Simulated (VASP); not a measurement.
# ScCr2 (P6/mmm) in VASP: a series of runs, part 2 of 2

VASP 6.6.1. Earlier steps stand in the parts before.

**3. Single point, PBE, collinear spin, ferromagnetic start**

This run uses another cell than the first one, of 13.36 Å³/atom.

INCAR

```
SYSTEM = ScCr2
ALGO = Normal ; EDIFF = 1E-6
ENCUT = 600 ; GGA = PE
GGA_COMPAT = .False. ; ISIF = 2
ISMEAR = 0 ; ISPIN = 2
LASPH = .True. ; LCHARG = .True.
LELF = .True. ; LMAXMIX = 4
LORBIT = 11 ; LREAL = .False.
LVHAR = .True. ; LWAVE = .False.
MAGMOM = 0 3 3 ; NBANDS = 30
NELM = 200 ; PREC = Accurate
SIGMA = 0.1
```

KPOINTS

```
k-points
0
Gamma
  6 6 6
  0 0 0
```

POSCAR

```
ScCr2
1.0
    3.4999278788      0.0000000000      0.0000000000
   -1.7499639394      3.0310264545      0.0000000000
    0.0000000000      0.0000000000      3.7789918957
Sc Cr
1 2
Direct
    0.0000000000      0.0000000000      0.0000000000
    0.3333333333      0.6666666667      0.5000000000
    0.6666666667      0.3333333333      0.5000000000
```

Potentials or basis: VASP PAW PBE potentials, release 64 (Sc_sv, Cr_sv).

Started as:

```console
cat potpaw_PBE.64/Sc_sv/POTCAR potpaw_PBE.64/Cr_sv/POTCAR > POTCAR
mpirun -np 1 vasp_std > vasp.out
```

Wall time 46 s (1 thread of AMD EPYC 9R45 (Zen 5), shared host); peak memory 0.19 GiB.

The run converged. Its results:

```yaml
Free_energy: -23.0157 eV
Pressure: 33.4 GPa
Net_moment: 0.00 μB per cell
Valence_electrons_inside_the_program's_atomic_spheres: Sc 9.74; Cr 12.19
```

Stress tensor (GPa, compression positive):
```
33.62  0.00  0.00
 0.00 33.62  0.00
 0.00  0.00 32.84
```

Levels at points of the mesh, in eV from the Fermi level:
Spin up:
| k point | band 16 | band 17 | band 18 | band 19 | band 20 | band 21 | band 22 | band 23 | band 24 | band 25 |
| --- | --- | --- | --- | --- | --- | --- | --- | --- | --- | --- |
| (0.00, 0.00, 0.00) | -1.53 | -1.06 | -1.06 | -0.37 | -0.37 | 0.60 | 0.60 | 1.65 | 2.15 | 2.15 |
| (0.50, 0.00, 0.00) | -2.42 | -2.33 | -1.70 | -1.20 | -0.74 | -0.45 | 2.63 | 2.73 | 3.55 | 3.98 |
| (0.00, 0.00, 0.50) | -2.43 | -1.83 | -1.83 | -0.67 | -0.18 | -0.18 | 1.76 | 1.76 | 2.39 | 3.23 |
| (0.50, 0.00, 0.50) | -2.44 | -2.28 | -0.87 | -0.53 | 0.45 | 0.95 | 1.60 | 1.83 | 2.21 | 2.99 |
Spin down:
```
           k point  band 16  band 17  band 18  band 19  band 20  band 21  band 22  band 23  band 24  band 25
(0.00, 0.00, 0.00)    -1.53    -1.06    -1.06    -0.37    -0.37     0.60     0.60     1.65     2.15     2.15
(0.50, 0.00, 0.00)    -2.42    -2.33    -1.70    -1.20    -0.74    -0.45     2.63     2.73     3.55     3.98
(0.00, 0.00, 0.50)    -2.43    -1.83    -1.83    -0.67    -0.18    -0.18     1.77     1.77     2.39     3.23
(0.50, 0.00, 0.50)    -2.44    -2.28    -0.87    -0.53     0.45     0.95     1.60     1.83     2.21     2.99
```

Caveat: the cell stands under pressure.

**4. Single point, PBE**

This run uses another cell than the first one, of 16.74 Å³/atom.

INCAR

```
PREC = Accurate ; ENCUT = 600
EDIFF = 1E-6 ; ISMEAR = 0
SIGMA = 0.1 ; LREAL = F
LASPH = T ; NELM = 120
ALGO = Normal ; ISIF = 2
LWAVE = F ; LCHARG = F
GGA = PE ; NBANDS = 26
GGA_COMPAT = F
```

KPOINTS

```
regular mesh
0
Gamma
  12 12 10
```

POSCAR

```
ScCr2
1.0
    3.6141352435      0.0000000000      0.0000000000
   -1.8070676218      3.1299329336      0.0000000000
    0.0000000000      0.0000000000      4.4398766837
Sc Cr
1 2
Direct
    0.0000000000      0.0000000000      0.0000000000
    0.3333333333      0.6666666667      0.5000000000
    0.6666666667      0.3333333333      0.5000000000
```

Potentials or basis: VASP PAW PBE potentials, release 64 (Sc_sv, Cr_sv).

Started as:

```console
cat potpaw_PBE.64/Sc_sv/POTCAR potpaw_PBE.64/Cr_sv/POTCAR > POTCAR
mpirun -np 1 vasp_std > vasp.out
```

OUTCAR:

```text
PREC = Accurate
   ENCUT = 600
   EDIFF = 1E-6
   ISMEAR = 0
   LREAL = F
   LASPH = T
   NELM = 120
   ISIF = 2
   GGA = PE

 ion  position               nearest neighbor table
   1  0.000  0.000  0.000-   2 3.05   3 3.05   2 3.05   3 3.05   3 3.05   3 3.05   2 3.05   2 3.05
                             3 3.05   3 3.05   2 3.05   2 3.05
   2  0.333  0.667  0.500-   3 2.09   3 2.09   3 2.09   1 3.05   1 3.05   1 3.05   1 3.05   1 3.05
                             1 3.05
   3  0.667  0.333  0.500-   2 2.09   2 2.09   2 2.09   1 3.05   1 3.05   1 3.05   1 3.05   1 3.05
[... 897 lines left out ...]
  Direction    XX          YY          ZZ          XY          YZ          ZX
  --------------------------------------------------------------------------------------
  -------------------------------------------------------------------------------------
  Total       -0.3849965     -0.3849965     -0.3168020      0.0000000      0.0000000      0.0000000
  in kB      -12.2816576    -12.2816576    -10.1062077      0.0000000      0.0000000      0.0000000
  external PRESSURE =     -11.5565076 kB  Pullay stress =       0.0000000 kB

 VOLUME and BASIS-vectors are now :
 -----------------------------------------------------------------------------
  energy-cutoff  :      600.00
  volume of cell :       50.22
      direct lattice vectors                 reciprocal lattice vectors
     3.614135243  0.000000000  0.000000000     0.276691361  0.159747832  0.000000000
    -1.807067622  3.129932934  0.000000000     0.000000000  0.319495664  0.000000000
     0.000000000  0.000000000  4.439876684     0.000000000  0.000000000  0.225231481

 POSITION                                       TOTAL-FORCE (eV/Angst)
 -----------------------------------------------------------------------------------
      0.00000      0.00000      0.00000         0.000000      0.000000      0.000000
     -0.00000      2.08662      2.21994        -0.000000      0.000000      0.000000
      1.80707      1.04331      2.21994         0.000000      0.000000      0.000000
 -----------------------------------------------------------------------------------
    total drift:                                0.000000     -0.000000      0.000000

  FREE ENERGIE OF THE ION-ELECTRON SYSTEM (eV)
  ---------------------------------------------------
  free  energy   TOTEN  =       -23.9729608126 eV

  energy  without entropy=      -23.9584874653  energy(sigma->0) =      -23.96572414
```

OSZICAR:

```text
N       E                     dE             d eps       ncg     rms          rms(c)
DAV:   1     0.781018201134E+03    0.78102E+03   -0.20671E+04  6922   0.469E+03
DAV:   2     0.684131651192E+02   -0.71261E+03   -0.70101E+03  6722   0.968E+02
DAV:   3    -0.131496127617E+02   -0.81563E+02   -0.78776E+02  8560   0.363E+02
DAV:   4    -0.232098685192E+02   -0.10060E+02   -0.97973E+01 11414   0.110E+02
DAV:   5    -0.254872834378E+02   -0.22774E+01   -0.22646E+01 10428   0.286E+01    0.146E+01
DAV:   6    -0.240153129285E+02    0.14720E+01   -0.13308E+01 11586   0.486E+01    0.468E+00
DAV:   7    -0.241432253127E+02   -0.12791E+00   -0.49991E+00 11840   0.197E+01    0.396E+00
DAV:   8    -0.239623586933E+02    0.18087E+00   -0.19906E+00 11508   0.157E+01    0.248E+00
DAV:   9    -0.239703054538E+02   -0.79468E-02   -0.24467E-01 11246   0.385E+00    0.441E-01
DAV:  10    -0.239723935174E+02   -0.20881E-02   -0.35904E-02 10770   0.164E+00    0.177E-01
DAV:  11    -0.239729257258E+02   -0.53221E-03   -0.62028E-03 10826   0.453E-01    0.714E-02
DAV:  12    -0.239729232902E+02    0.24356E-05   -0.10873E-03 10258   0.214E-01    0.194E-02
DAV:  13    -0.239729545591E+02   -0.31269E-04   -0.29236E-04 10670   0.722E-02    0.866E-03
DAV:  14    -0.239729592054E+02   -0.46463E-05   -0.41038E-05  8988   0.292E-02    0.192E-03
DAV:  15    -0.239729604634E+02   -0.12580E-05   -0.11044E-05  7642   0.127E-02    0.226E-03
DAV:  16    -0.239729608126E+02   -0.34922E-06   -0.19382E-06  6082   0.741E-03
   1 F= -.23972961E+02 E0= -.23965724E+02  d E =-.144733E-01
```

stdout:

```text
POSCAR found type information on POSCAR ScCr
 POSCAR found :  2 types and       3 ions
 scaLAPACK will be used
 LDA part: xc-table for (Slater+PW92), standard interpolation
 POSCAR, INCAR and KPOINTS ok, starting setup
 FFT: planning ... GRIDC
 FFT: planning ... GRID_SOFT
 FFT: planning ... GRID
 WAVECAR not read
 entering main loop
```

Wall time 2 min (1 thread of AMD EPYC 9R45 (Zen 5), shared host); peak memory 0.27 GiB.

What came out:

```yaml
Free_energy: -23.9730 eV
Pressure: -1.2 GPa
Band_gap_on_the_k_mesh: zero (an odd number of electrons rules out a gap without spin polarisation)
```

Caveat: the run has no spin polarisation. Spin polarisation is off, so any magnetic state and its effect on volume and gap are missing.
